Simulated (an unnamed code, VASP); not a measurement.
Two plane-wave programs on Al2Ru

```xyz
6
Lattice="0.0000 3.9898 4.3915 2.3525 0.0000 4.3915 2.3525 3.9898 0.0000" Properties=species:S:1:pos:R:3 pbc="T T T"
Al    1.1762    0.6309    2.1958
Al    1.1762    3.3590    2.1958
Al    2.3525    1.3640    4.3915
Al    2.3525    6.6156    4.3915
Ru    3.5287    5.9848    6.5873
Ru    2.3525    3.9898    4.3915
```

Alike in both runs: task relaxation of cell and atoms; functional LDA; k mesh 10 × 10 × 10; occupations gaussian, width 0.01 eV; no spin polarisation.

|  | VASP | unnamed code |
| --- | --- | --- |
| version | VASP 6.6.1 | unnamed code |
| potentials or method | VASP PAW LDA potentials, release 64 (Al, Ru_pv) | scalar-relativistic, plane waves, PAW |
| plane-wave cutoff (eV) | 600 | 420 |
| valence electrons in the cell | 40 | 44 |

|  | VASP | unnamed code | unnamed code less VASP |
| --- | --- | --- | --- |
| gap on the k mesh at the Fermi level, each at its own relaxed structure (eV) | 0.08 | 0.08 | +0.002 |
| relaxed volume (Å³/atom) | 13.42 | 13.39 | -0.031 |
| relaxed length of the cell vector where the two differ most in proportion (Å) | 5.887 | 5.882 | -0.0048 |

LDA's correlation is that of Perdew and Zunger in VASP and of Perdew and Wang (1992) in the unnamed code. VASP's potentials hold 40 valence electrons a cell and the unnamed code's 44, so a difference there can come from the potentials and not from the codes.

How long it took:

|  | VASP | unnamed code |
| --- | --- | --- |
| wall time | not given | 54 s |
| run on | 1 core | 2 threads |
| processor | virtual AMD Turin | Intel Xeon Platinum 8488C (Sapphire Rapids) |
| launch command | `mpirun -np 1 vasp_std > vasp.out` | `dft run input.yaml --threads 2 --pin off --max-ram 6144MiB --backend cpu --events-out ev --progress --plain --runs-dir out` |

Each time is that of a single run on a host shared with other jobs, which can slow it. The unnamed code's time covers its whole relaxation, of 6 steps. The unnamed code was a development build. These times show the scale of the cost.
